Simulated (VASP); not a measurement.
# Si2Mo (I4/mmm) in VASP: a series of runs

Si2Mo is run at these levels: PBEsol; tasks: single point.

Program: VASP 6.6.1. These are calculated values, not measurements. Logs are shortened: lines on timing, memory, paths and dates and some standing lists are left out, and cuts for length are marked.

**1. The cell of the first run**

Symmetry: I4/mmm, No. 139, tetragonal system. The conventional cell has a = 3.270 Å, b = 3.270 Å, c = 8.212 Å, α = 90.00°, β = 90.00°, γ = 90.00°. Within 3.5 Å of Si (site symmetry 4mm) lie 5 Mo at 2.68 to 2.75 Å and 9 Si at 2.70 to 3.27 Å. Within 3.5 Å of Mo (site symmetry 4/mmm) lie 10 Si at 2.68 to 2.75 Å and 4 Mo at 3.27 Å.

**2. Single point, PBEsol (strain +0.025 along x and y, +0.050 along z)**

INCAR

```
SYSTEM = Si2Mo
PREC = Accurate
ENCUT = 520
EDIFF = 1E-7
ISMEAR = 0
SIGMA = 0.15
LREAL = .False.
LASPH = .True.
NELM = 80
ALGO = Normal
ISIF = 2
LWAVE = .False.
LCHARG = .False.
GGA = PS
NBANDS = 18
```

KPOINTS

```
regular mesh
0
Gamma
  20 20 20
  0 0 0
```

POSCAR

```
Si2Mo
1.0
   -1.6349109575      1.6349109575      4.1062266000
    1.6349109575     -1.6349109575      4.1062266000
    1.6349109575      1.6349109575     -4.1062266000
Si Mo
2 1
Direct
    0.3350596655      0.3350596655      0.0000000000
    0.6649403345      0.6649403345      0.0000000000
    0.0000000000      0.0000000000      0.0000000000
```

Potentials or basis: VASP PAW PBE potentials, release 64 (Si, Mo_sv).

Command:

```bash
> cat potpaw_PBE.64/Si/POTCAR potpaw_PBE.64/Mo_sv/POTCAR > POTCAR
> mpirun -np 1 vasp_std > vasp.out
```

OUTCAR:

```text
SYSTEM = Si2Mo
   PREC = Accurate
   ENCUT = 520
   EDIFF = 1E-7
   ISMEAR = 0
   LREAL = .False.
   LASPH = .True.
   NELM = 80
   ISIF = 2
   GGA = PS

 ion  position               nearest neighbor table
   1  0.335  0.335  0.000-   3 2.68   3 2.68   3 2.68   3 2.68   2 2.70   2 2.70   2 2.70   2 2.70
                             2 2.71   3 2.75
   2  0.665  0.665  0.000-   3 2.68   3 2.68   3 2.68   3 2.68   1 2.70   1 2.70   1 2.70   1 2.70
                             1 2.71   3 2.75
   3  0.000  0.000  0.000-   2 2.68   2 2.68   2 2.68   1 2.68   2 2.68   1 2.68   1 2.68   1 2.68
                             1 2.75   2 2.75

  LATTYP: Found a body centered tetragonal cell.
 ALAT       =     3.2698219150
 C/A-ratio  =     2.5115903598

  Lattice vectors:

 A1 = (  -1.6349109575,   1.6349109575,   4.1062266000)
 A2 = (   1.6349109575,  -1.6349109575,   4.1062266000)
 A3 = (   1.6349109575,   1.6349109575,  -4.1062266000)

Analysis of symmetry for initial positions (statically):
=====================================================================
 Subroutine PRICEL returns:
 Original cell was already a primitive cell.

 Routine SETGRP: Setting up the symmetry group for a
 body centered tetragonal supercell.

 Subroutine GETGRP returns: Found 16 space group operations
 (whereof 16 operations were pure point group operations)
 out of a pool of 16 trial point group operations.

The static configuration has the point symmetry D_4h.

Analysis of symmetry for dynamics (positions and initial velocities):
=====================================================================
 Subroutine PRICEL returns:
 Original cell was already a primitive cell.

 Routine SETGRP: Setting up the symmetry group for a
 body centered tetragonal supercell.

 Subroutine GETGRP returns: Found 16 space group operations
 (whereof 16 operations were pure point group operations)
 out of a pool of 16 trial point group operations.

The dynamic configuration has the point symmetry D_4h.

 Subroutine INISYM returns: Found 16 space group operations
 (whereof 16 operations are pure point group operations),
 and found     1 'primitive' translations

----------------------------------------------------------------------------------------

                                     Primitive cell

  volume of cell :      43.9027

  direct lattice vectors                    reciprocal lattice vectors
    -1.634910958  1.634910958  4.106226600     0.000000000  0.305827053  0.121766295
     1.634910958 -1.634910958  4.106226600     0.305827053  0.000000000  0.121766295
     1.634910958  1.634910958 -4.106226600     0.305827053  0.305827053  0.000000000

  length of vectors
     4.712426611  4.712426611  4.712426611     0.329176574  0.329176574  0.432504766

  position of ions in fractional coordinates (direct lattice)
     0.335059665  0.335059665  0.000000000
     0.664940335  0.664940335  0.000000000
     0.000000000  0.000000000  0.000000000

  ion indices of the primitive-cell ions
   primitive index   ion index
                 1           1
                 2           2
                 3           3

----------------------------------------------------------------------------------------

 KPOINTS: regular mesh

Automatic generation of k-mesh.
 Grid dimensions read from file:
 generate k-points for:   20   20   20

 Generating k-lattice:

  Cartesian coordinates                     Fractional coordinates (reciprocal lattice)
     0.000000000  0.015291353  0.006088315     0.050000000  0.000000000  0.000000000
     0.015291353  0.000000000  0.006088315     0.000000000  0.050000000  0.000000000
     0.015291353  0.015291353  0.000000000     0.000000000  0.000000000  0.050000000

  Length of vectors
     0.016458829  0.016458829  0.021625238

  Shift w.r.t. Gamma in fractional coordinates (k-lattice)
     0.000000000  0.000000000  0.000000000

 Subroutine IBZKPT returns following result:
 ===========================================

 Found    641 irreducible k-points:

 Following reciprocal coordinates:
            Coordinates               Weight
  0.000000  0.000000  0.000000      1.000000
  0.050000 -0.000000  0.000000      8.000000
  0.100000 -0.000000  0.000000      8.000000
  0.150000  0.000000  0.000000      8.000000
  0.200000 -0.000000  0.000000      8.000000
  0.250000 -0.000000  0.000000      8.000000
[... 16 lines left out ...]
 -0.400000  0.050000 -0.000000     16.000000
 -0.350000  0.050000 -0.000000     16.000000
 [... further k-points ...]
   k-points           NKPTS =    641   k-points in BZ     NKDIM =    641   number of bands    NBANDS=     18
   number of dos      NEDOS =    301   number of ions     NIONS =      3
   total plane-waves  NPLWV =  46656
   dimension x,y,z NGX =    36 NGY =   36 NGZ =   36
   dimension x,y,z NGXF=    72 NGYF=   72 NGZF=   72
   ions per type =               2   1
   NGX,Y,Z   is equivalent  to a cutoff of  12.70, 12.70, 12.70 a.u.
   NGXF,Y,Z  is equivalent  to a cutoff of  25.40, 25.40, 25.40 a.u.
 SYSTEM =  Si2Mo
   PREC   = accura    normal or accurate (medium, high low for compatibility)
   ISTART =      0    job   : 0-new  1-cont  2-samecut
   ICHARG =      2    charge: 1-file 2-atom 10-const
   ISPIN  =      1    spin polarized calculation?
   LNONCOLLINEAR =      F non collinear calculations
   LSORBIT =      F    spin-orbit coupling
   LASPH  =      T    aspherical Exc in radial PAW
   ENCUT  =  520.0 eV  38.22 Ry    6.18 a.u.   8.76  8.76  8.76*2*pi/ulx,y,z
   NELM   =     80;   NELMIN=  2; NELMDL= -5     # of ELM steps
   EDIFF  = 0.1E-06   stopping-criterion for ELM
   LREAL  =      F    real-space projection
   EDIFFG = 0.1E-05   stopping-criterion for IOM
   NSW    =      0    number of steps for IOM
   IBRION =     -1    ionic relax: 0-MD 1-quasi-New 2-CG
   NFREE  =      0    steps in history (QN), initial steepest desc. (CG)
   ISIF   =      2    stress and relaxation
   ISYM   =      2    0-nonsym 1-usesym 2-fastsym
   POTIM  = 0.5000    time-step for ionic-motion
   TEBEG  =    0.0;   TEEND  =   0.0 temperature during run
   PSTRESS=    0.0 pullay stress
   NELECT =      22.0000    total number of electrons
   NUPDOWN=      -1.0000    fix difference up-down
   EMIN   =  10.00;   EMAX   =-10.00  energy-range for DOS
   EFERMI =   0.00;   METHOD = LEGACY
   ISMEAR =     0;   SIGMA  =   0.15  broadening in eV -4-tet -1-fermi 0-gaus
   EFERMI_NEDOS =   21; number of points for ismear=-14 and -15
   IALGO  =     38    algorithm
   IMIX   =      4    mixing-type and parameters
     AMIX     =   0.40;   BMIX     =  1.00
     AMIX_MAG =   1.60;   BMIX_MAG =  1.00
  volume/ion in A,a.u.               =      14.63        98.76
  Fermi-wavevector in a.u.,A,eV,Ry     =   1.300325  2.457259 23.005356  1.690846
  Thomas-Fermi vector in A             =   2.431532
   LORBIT       =      0    0 simple, 1 ext, 2 COOP (PROOUT), +10 PAW based schemes
   GGA     = PS    functional components
   LHFCALC =     F    Hartree Fock is set to
   AEXX    =    0.0000 exact exchange contribution
   IVDW    =     0    specifies the selected vdW correction
   LEPSILON=     F    determine dielectric tensor
   LRPA    =     F    only Hartree local field effects (RPA)
 non-spin polarized calculation
 Gauss-broadening in eV      SIGMA  =   0.15
  energy-cutoff  :      520.00
  volume of cell :       43.90
 maximum number of plane-waves:      1204
   NGX = 17   NGY = 17   NGZ = 17

 number of electron      21.9999999 magnetization

 Free energy of the ion-electron system (eV)
  ---------------------------------------------------
  ext. energy  EPLUGINS =         0.00000000
  ---------------------------------------------------
  free energy    TOTEN  =       -24.81860046 eV

  energy without entropy =      -24.81431594  energy(sigma->0) =      -24.81645820

 E-fermi :  10.9448     XC(G=0): -12.1055

 val. band max:       10.9394215612   @ k =  -0.4500   0.4500   0.3500
 cond. band min:      10.9511776306   @ k =  -0.4500   0.5000   0.3000
 fundamental gap:      0.0117560694
 Fermi energy:        10.9447727468

 k-point     1 :       0.0000    0.0000    0.0000
  band No.  band energies     occupation
      1     -49.8162      2.00000
      2     -23.9612      2.00000
      3     -23.8859      2.00000
      4     -23.8859      2.00000
      5      -1.8468      2.00000
      6       5.0138      2.00000
[... 10 lines left out ...]
     17      15.4748      0.00000
     18      15.4748      0.00000

 k-point     2 :       0.0500   -0.0000    0.0000
  band No.  band energies     occupation
      1     -49.8158      2.00000
      2     -23.9608      2.00000
      3     -23.8908      2.00000
      4     -23.8854      2.00000
      5      -1.8044      2.00000
      6       5.0060      2.00000
[... 10 lines left out ...]
     17      15.5210      0.00000
     18      15.8441      0.00000

 k-point     3 :       0.1000   -0.0000    0.0000
  band No.  band energies     occupation
      1     -49.8149      2.00000
      2     -23.9596      2.00000
      3     -23.9051      2.00000
      4     -23.8841      2.00000
      5      -1.6777      2.00000
      6       4.9764      2.00000
[... 10 lines left out ...]
     17      15.7223      0.00000
     18      16.6182      0.00000

 k-point     4 :       0.1500    0.0000    0.0000
  band No.  band energies     occupation
      1     -49.8134      2.00000
      2     -23.9577      2.00000
      3     -23.9273      2.00000
      4     -23.8821      2.00000
      5      -1.4688      2.00000
      6       4.9052      2.00000
[... 10 lines left out ...]
     17      16.1663      0.00000
     18      17.5695      0.00000

 k-point     5 :       0.2000   -0.0000    0.0000
  band No.  band energies     occupation
      1     -49.8115      2.00000
      2     -23.9563      2.00000
      3     -23.9541      2.00000
      4     -23.8795      2.00000
      5      -1.1813      2.00000
      6       4.7568      2.00000
[... 10 lines left out ...]
     17      16.7535      0.00000
     18      18.6256      0.00000

 k-point     6 :       0.2500   -0.0000    0.0000
  band No.  band energies     occupation
      1     -49.8094      2.00000
      2     -23.9858      2.00000
      3     -23.9527      2.00000
      4     -23.8766      2.00000
      5      -0.8198      2.00000
      6       4.4927      2.00000
[... 10 lines left out ...]
     17      17.2858      0.00000
     18      19.6748      0.00000

 k-point     7 :       0.3000    0.0000    0.0000
  band No.  band energies     occupation
      1     -49.8074      2.00000
      2     -24.0163      2.00000
      3     -23.9501      2.00000
      4     -23.8738      2.00000
      5      -0.3904      2.00000
      6       4.1022      2.00000
[... 10 lines left out ...]
     17      17.4901      0.00000
     18      19.6423      0.00000

 k-point     8 :       0.3500   -0.0000    0.0000
  band No.  band energies     occupation
      1     -49.8055      2.00000
      2     -24.0437      2.00000
      3     -23.9477      2.00000
      4     -23.8712      2.00000
      5       0.0994      2.00000
      6       3.6091      2.00000
[... 10 lines left out ...]
     17      17.2983      0.00000
     18      19.2737      0.00000
[... 229 lines left out ...]
     17      17.2357      0.00000
     18      18.6108      0.00000

 k-point    20 :       0.4500    0.0500    0.0000
  band No.  band energies     occupation
      1     -49.8027      2.00000
      2     -24.0785      2.00000
      3     -23.9442      2.00000
      4     -23.8725      2.00000
      5       1.3158      2.00000
      6       2.4048      2.00000
[... 10 lines left out ...]
     17      17.2318      0.00000
     18      18.0535      0.00000

 k-point    21 :       0.5000    0.0500    0.0000
  band No.  band energies     occupation
      1     -49.8024      2.00000
      2     -24.0832      2.00000
      3     -23.9437      2.00000
      4     -23.8720      2.00000
      5       1.7789      2.00000
      6       1.9314      2.00000
[... 10 lines left out ...]
     17      17.4090      0.00000
     18      17.7836      0.00000

 k-point    22 :      -0.4500    0.0500   -0.0000
  band No.  band energies     occupation
      1     -49.8027      2.00000
      2     -24.0785      2.00000
      3     -23.9439      2.00000
      4     -23.8724      2.00000
      5       1.1830      2.00000
      6       2.5339      2.00000
[... 10 lines left out ...]
     17      17.4503      0.00000
     18      18.1694      0.00000

 k-point    23 :      -0.4000    0.0500   -0.0000
  band No.  band energies     occupation
      1     -49.8037      2.00000
      2     -24.0646      2.00000
      3     -23.9450      2.00000
      4     -23.8738      2.00000
      5       0.6052      2.00000
      6       3.1384      2.00000
[... 10 lines left out ...]
     17      17.4836      0.00000
     18      18.8928      0.00000

 k-point    24 :      -0.3500    0.0500   -0.0000
  band No.  band energies     occupation
      1     -49.8052      2.00000
      2     -24.0430      2.00000
      3     -23.9468      2.00000
      4     -23.8758      2.00000
      5       0.0693      2.00000
      6       3.7180      2.00000
[... 10 lines left out ...]
     17      17.5054      0.00000
     18      19.2237      0.00000

 [... further k-points ...]
[... 5 lines left out ...]
  --------------------------------------------------------------------------------------
  -------------------------------------------------------------------------------------
  Total       -3.9442118     -3.9442118     -6.4468647      0.0000000      0.0000000     -0.0000000
  in kB     -143.9394045   -143.9394045   -235.2707983      0.0000000      0.0000000     -0.0000000
  external PRESSURE =    -174.3832024 kB  Pullay stress =       0.0000000 kB

 VOLUME and BASIS-vectors are now :
 -----------------------------------------------------------------------------
  energy-cutoff  :      520.00
  volume of cell :       43.90
      direct lattice vectors                 reciprocal lattice vectors
    -1.634910958  1.634910958  4.106226600     0.000000000  0.305827053  0.121766295
     1.634910958 -1.634910958  4.106226600     0.305827053  0.000000000  0.121766295
     1.634910958  1.634910958 -4.106226600     0.305827053  0.305827053  0.000000000

 POSITION                                       TOTAL-FORCE (eV/Angst)
 -----------------------------------------------------------------------------------
      0.00000      0.00000      2.75166        -0.000000     -0.000000      0.262280
      0.00000      0.00000      5.46079         0.000000      0.000000     -0.262280
      0.00000      0.00000      0.00000        -0.000000     -0.000000      0.000000
 -----------------------------------------------------------------------------------
    total drift:                               -0.000000      0.000000      0.000000

  FREE ENERGIE OF THE ION-ELECTRON SYSTEM (eV)
  ---------------------------------------------------
  free  energy   TOTEN  =       -24.8186004604 eV

  energy  without entropy=      -24.8143159423  energy(sigma->0) =      -24.81645820
```

It took 13 min on 1 thread of Intel Xeon Platinum 8375C at 2.90GHz (Ice Lake), shared host; peak memory 0.58 GiB.

Results:

| Quantity | Value |
| --- | --- |
| Free energy | -24.8186 eV |
| Pressure | -17.4 GPa |
| Largest force | 0.262 eV/Å |
| Band gap on the k mesh | zero (bands 11 and 12 overlap by 0.84 eV) |

Forces on the atoms (eV/Å):
```
Si   0.000  0.000  0.262
Si   0.000  0.000 -0.262
Mo   0.000  0.000  0.000
```

Stress tensor (GPa, compression positive):
```
-14.39   0.00   0.00
  0.00 -14.39   0.00
  0.00   0.00 -23.53
```

Caveat: the cell differs from its parent crystal (strain +0.025 along x and y, +0.050 along z); the stress differs along the axes, from -24 to -14 GPa; the PAW data sets were made with another functional, which shifts forces and pressure a little.

(Part 1 of 2 ends here.)

The gap in the log of VASP goes by the Fermi energy; the results here count the filled bands.